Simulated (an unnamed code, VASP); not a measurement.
P in VASP and in the unnamed code

The input INCAR:

```
  ALGO = Normal
  EDIFF = 1E-6
  ENCUT = 520
  GGA = CA
  ISIF = 2
  ISMEAR = -1
  LASPH = T
  LCHARG = F
  LREAL = F
  LWAVE = F
  NBANDS = 14
  NELM = 80
  PREC = Accurate
  SIGMA = 0.1
```

The input KPOINTS:

```
k-points
0
Gamma
  9 9 14
```

File POSCAR:

```
P
1.0
    4.4925102766      0.0000000000      0.0000000000
   -2.2462551383      3.8906280263      0.0000000000
    0.0000000000      0.0000000000      2.5413765041
P
3
Direct
    0.0000000000      0.0000000000      0.0000000000
    0.3333333333      0.6666666667      0.5000000000
    0.6666666667      0.3333333333      0.5000000000
```

Input for the unnamed code:

```yaml
crystal:
  lattice:
    - [4.4925102766, 0.0, 0.0]
    - [-2.2462551383, 3.8906280263, 0.0]
    - [0.0, 0.0, 2.5413765041]
  atoms:
    - { symbol: P, position: [0.0, 0.0, 0.0] }
    - { symbol: P, position: [0.3333333333, 0.6666666667, 0.5] }
    - { symbol: P, position: [0.6666666667, 0.3333333333, 0.5] }
hamiltonian:
  xc: lda
  pseudopotentials:
    kind: paw
    paw:
      P: "pseudopotentials/P.paw"
basis:
  ecutwfc: 420
  fft_grid_basis: typed
kpoints:
  mp_grid: { grid: [9, 9, 14], shift: [0, 0, 0] }
magnetization:
  spin_polarized: false
scf:
  occupations: { method: fermi_dirac, width: 0.1 }
  lower_state_search: "off"
output:
  stress: true
```

Alike in both runs: task single point; functional LDA; k mesh 9 × 9 × 14; occupations fermi-dirac, width 0.1 eV; no spin polarisation.

```csv
,VASP,unnamed code
version,VASP 6.6.1,unnamed code
potentials or method,"VASP PAW LDA potentials, release 64 (P), cutoff 520 eV","plane waves (420 eV) with PAW, scalar-relativistic"
valence electrons in the cell,15,15
```

The unnamed code gave:

| Item | Value |
| --- | --- |
| pressure (GPa) | -7.3 |
| traceless stress, the component that is largest in VASP (GPa) | -0.97 |

Problem. What did VASP give for the same quantities?

Solution. Pressure (GPa): -7.3; traceless stress, the component that is largest in VASP (GPa): -0.99.

LDA's correlation is that of Perdew and Zunger in VASP and of Perdew and Wang (1992) in the unnamed code.

Time and hardware:

|  | VASP | unnamed code |
| --- | --- | --- |
| wall time | not given | 1.1 s |
| run on | 1 core | 2 threads |
| processor | Intel Xeon Platinum 8375C (Ice Lake) | Intel Xeon 6975P-C (Granite Rapids) |
| launch command | `mpirun -np 1 vasp_std > vasp.out` | not recorded |

Each time is that of a single run on a shared host, so it is rough. A run may also have computed things that aren't shown. The unnamed code was a development build.
